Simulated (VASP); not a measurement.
A run of VASP 6.6.1 is set up as follows.

INCAR

```
PREC = Accurate
ENCUT = 600
EDIFF = 1E-6
ISMEAR = 0
SIGMA = 0.2
LREAL = False
LASPH = True
NELM = 120
ALGO = Normal
ISIF = 2
LWAVE = False
LCHARG = False
GGA = PE
NBANDS = 14
GGA_COMPAT = False
```

The input KPOINTS:

```
regular mesh
0
Gamma
  8 8 8
```

POSCAR

```
NaOs
1.0
   -1.9027816849      1.9027816849      2.6937526552
    1.9027816849     -1.9027816849      2.6937526552
    1.9027816849      1.9027816849     -2.6937526552
Na Os
1 1
Direct
   -0.0360550136     -0.0360550136      0.0000000000
    0.4640550136      0.4640550136      0.0000000000
```

Potentials or basis: VASP PAW PBE potentials, release 64 (Na_pv, Os).

Run with:

```console
$ cat potpaw_PBE.64/Na_pv/POTCAR potpaw_PBE.64/Os/POTCAR > POTCAR
$ mpirun -np 1 vasp_std > vasp.out
```

(1) Predict the pressure.

(2) Predict the band gap on the k mesh.

(3) Estimate the largest force.

Answers

(1) -0.3 GPa.

(2) zero (an odd number of electrons rules out a gap without spin polarisation).

(3) 0.004 eV/Å.

Caveat: spin-orbit coupling is left out, which moves the levels of the heavy elements.

The PBE single point behind this (2 atoms in its input) took 37 s (wall time) on one MPI rank of Intel Xeon 8481C. The host was shared with other jobs.
